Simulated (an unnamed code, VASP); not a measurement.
**Two plane-wave programs on Ti3O**

Contents of INCAR:

```
PREC     = Accurate       # precision mode
ENCUT    = 520            # plane-wave cutoff, eV
EDIFF    = 1E-6           # SCF threshold, eV
ISMEAR   = 0              # smearing method
SIGMA    = 0.1            # smearing width, eV
LREAL    = F              # projectors in reciprocal space
LASPH    = T              # aspherical terms in the spheres
NELM     = 150            # most SCF steps
ALGO     = Normal         # electronic algorithm
ISIF     = 2              # what is computed and relaxed
LWAVE    = F              # write WAVECAR
LCHARG   = T              # write CHGCAR
ISPIN    = 2              # spin polarisation
MAGMOM   = -0.59 -0.18 -0.18 0 # initial moments
LORBIT   = 11             # projections on sites
LMAXMIX  = 4              # l up to which the mixer works
GGA      = PE             # functional
LELF     = T              # ELF
LVHAR    = T            
NBANDS   = 33             # bands
```

Contents of KPOINTS:

```
Automatic mesh
0
Gamma
  14 14 14
```

POSCAR

```
Ti3O
1.0
    0.0000000000      3.0592431074      3.0592431074
    3.0592431074      0.0000000000      3.0592431074
    3.0592431074      3.0592431074      0.0000000000
Ti O
3 1
Direct
    0.5000000000      0.5000000000      0.5000000000
    0.7500000000      0.7500000000      0.7500000000
    0.2500000000      0.2500000000      0.2500000000
    0.0000000000      0.0000000000      0.0000000000
```

Input for the unnamed code:

```yaml
crystal:
  lattice:
    - [0.0, 3.0592431074, 3.0592431074]
    - [3.0592431074, 0.0, 3.0592431074]
    - [3.0592431074, 3.0592431074, 0.0]
  atoms:
    - { symbol: Ti, position: [0.5, 0.5, 0.5], spin: -0.59 }
    - { symbol: Ti, position: [0.75, 0.75, 0.75], spin: -0.18 }
    - { symbol: Ti, position: [0.25, 0.25, 0.25], spin: -0.18 }
    - { symbol: O, position: [0.0, 0.0, 0.0] }
basis:
  ecutwfc: 420
kpoints:
  mp_grid: { grid: [14, 14, 14] }
  band_path:
    path:
      - [[0.0, 0.0, 0.0], [0.5, 0.0, 0.5], [0.625, 0.25, 0.625]]
      - [[0.375, 0.375, 0.75], [0.0, 0.0, 0.0], [0.5, 0.5, 0.5], [0.5, 0.25, 0.75], [0.5, 0.0, 0.5]]
    npoints: 14
hamiltonian:
  xc: pbe
scf:
  occupations: { method: gaussian, width: 0.1 }
  n_extra_bands: 10
output:
  forces: true
  stress: true
  eigenvalues: true
  populations: true
  dos: { projected: true, de: 0.02, nscf_kmesh: { grid: [17, 17, 17] } }
  bader: true
  write_density: true
  write_potential: true
  elf: true
  volumetric_format: npy
magnetization:
  spin_polarized: true
checkpoint:
  read: start.run
  write: ck
  compress: false
  write_wavefunctions: false
  write_every: 100000
```

Alike in both runs: task single point; functional PBE; k mesh 14 × 14 × 14; occupations gaussian, width 0.1 eV; collinear spin.

|  | VASP | unnamed code |
| --- | --- | --- |
| version | VASP 6.6.1 | unnamed code |
| potentials or method | VASP PAW PBE potentials, release 64 (Ti_sv, O), cutoff 520 eV | scalar-relativistic, plane waves, PAW |
| valence electrons in the cell | 42 | 42 |

```csv
,VASP,unnamed code,unnamed code less VASP
gap on the k mesh at the Fermi level (eV),none,none,-
pressure (GPa),-0.3,0.0,+0.28
net moment per atom (μB),0.29,0.29,0.000
size of the moment on the site where the two differ most (μB),0.56,0.53,-0.027
```

Site moments also hang on the region over which each program counts them. A gap of «none» marks a metal or a gap that the smearing closes. The unnamed code's warnings: stability check not made.

Run times:

|  | unnamed code | VASP |
| --- | --- | --- |
| wall time | 70 s | not given |
| run on | 1 thread | 1 core |
| processor | Arm Neoverse V1 | AMD EPYC 9R45 (Zen 5) |
| launch command | `dft run input.yaml --threads 1 --pin off --max-ram 2048MiB --backend cpu --events-out ev --progress --plain --runs-dir out` | `mpirun -np 1 vasp_std > vasp.out` |

Each time is that of a single run on a shared host, so it is rough. A time includes anything else that the run computed. The unnamed code was a development build. These times show the scale of the cost.
